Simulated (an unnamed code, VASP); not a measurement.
GaN in VASP and in the unnamed code

POSCAR

```
GaN
1.0
    4.5070012150      0.0000000000      0.0000000000
    0.0000000000     -4.5070012150      0.0000000000
    0.0000000000      0.0000000000     -4.5070012150
Ga N
4 4
Direct
    0.0000000000      0.5000000000      0.4334368939
    0.5000000000      0.0000000000      0.5000000000
    0.5000000000      0.5000000000      0.0000000000
    0.0000000000      0.0000000000      0.0000000000
    0.7500000000      0.7500000000      0.7500000000
    0.2500000000      0.2500000000      0.7500000000
    0.2500000000      0.7500000000      0.2500000000
    0.7500000000      0.2500000000      0.2500000000
```

Contents of INCAR.step1:

```
ALGO = Normal
EDIFF = 1E-4
ENCUT = 520
GGA = PE
ISMEAR = 0
LASPH = True
LCHARG = False
LREAL = False
LWAVE = True
NBANDS = 46
NELM = 60
PREC = Accurate
SIGMA = 0.05
```

INCAR.step2

```
ALGO = Normal
EDIFF = 1E-6
ENCUT = 520
ISIF = 2
ISMEAR = 0
ISTART = 1
LASPH = True
LCHARG = True
LELF = True
LMIXTAU = True
LREAL = False
LVHAR = True
LWAVE = False
METAGGA = R2SCAN
NBANDS = 46
NELM = 60
PREC = Accurate
SIGMA = 0.05
```

Contents of KPOINTS:

```
k-points
0
Gamma
  6 6 6
```

Input for the unnamed code:

```yaml
crystal:
  lattice:
    - [4.507001215, 0.0, 0.0]
    - [0.0, -4.507001215, 0.0]
    - [0.0, 0.0, -4.507001215]
  atoms:
    - { symbol: Ga, position: [0.0, 0.5, 0.4334368939] }
    - { symbol: Ga, position: [0.5, 0.0, 0.5] }
    - { symbol: Ga, position: [0.5, 0.5, 0.0] }
    - { symbol: Ga, position: [0.0, 0.0, 0.0] }
    - { symbol: "N", position: [0.75, 0.75, 0.75] }
    - { symbol: "N", position: [0.25, 0.25, 0.75] }
    - { symbol: "N", position: [0.25, 0.75, 0.25] }
    - { symbol: "N", position: [0.75, 0.25, 0.25] }
basis:
  ecutwfc: 500
kpoints:
  mp_grid: { grid: [6, 6, 6] }
hamiltonian:
  xc: r2scan
scf:
  occupations: { method: gaussian, width: 0.05 }
output:
  forces: true
  stress: true
  eigenvalues: true
```

Alike in both runs: task single point; functional r2SCAN; k mesh 6 × 6 × 6; occupations gaussian, width 0.05 eV; no spin polarisation.

|  | VASP | unnamed code |
| --- | --- | --- |
| version | VASP 6.6.1 | unnamed code |
| potentials or method | VASP PAW PBE potentials, release 64 (Ga_d, N), cutoff 520 eV | scalar-relativistic, plane waves, PAW |
| valence electrons in the cell | 72 | 72 |

VASP gave:

| Property | Result |
| --- | --- |
| gap on the k mesh at the Fermi level (eV) | 1.78 |
| least direct gap on the mesh (eV) | 1.78 |
| pressure (GPa) | 2.5 |
| traceless stress, the component that is largest in VASP (GPa) | -4.84 |
| rms of the force components (eV/Å) | 1.300 |

Question: Which values does the unnamed code return?

Answer: gap on the k mesh at the Fermi level (eV): 1.79; least direct gap on the mesh (eV): 1.79; pressure (GPa): 1.6; traceless stress, the component that is largest in VASP (GPa): -4.63; rms of the force components (eV/Å): 1.275.

VASP's potentials were made for PBE, not for r2SCAN. Atom by atom the forces differ by 0.026 eV/Å (rms over components). With one functional, cell and mesh, what is left measures potentials, basis and numerics.

Time and hardware:

|  | VASP | unnamed code |
| --- | --- | --- |
| wall time | not given | 14 s |
| run on | 1 core | 2 threads |
| processor | Intel Xeon 8259CL | Intel Xeon Platinum 8488C (Sapphire Rapids) |
| launch command | `mpirun -np 1 vasp_std > vasp.out` | `dft run input.yaml --threads 2 --pin off --max-ram 5120MiB --backend cpu --events-out ev --progress --plain --runs-dir out` |

Each run was timed once on a host shared with other jobs, which can slow it. A time includes anything else that the run computed. The unnamed code was a development build.
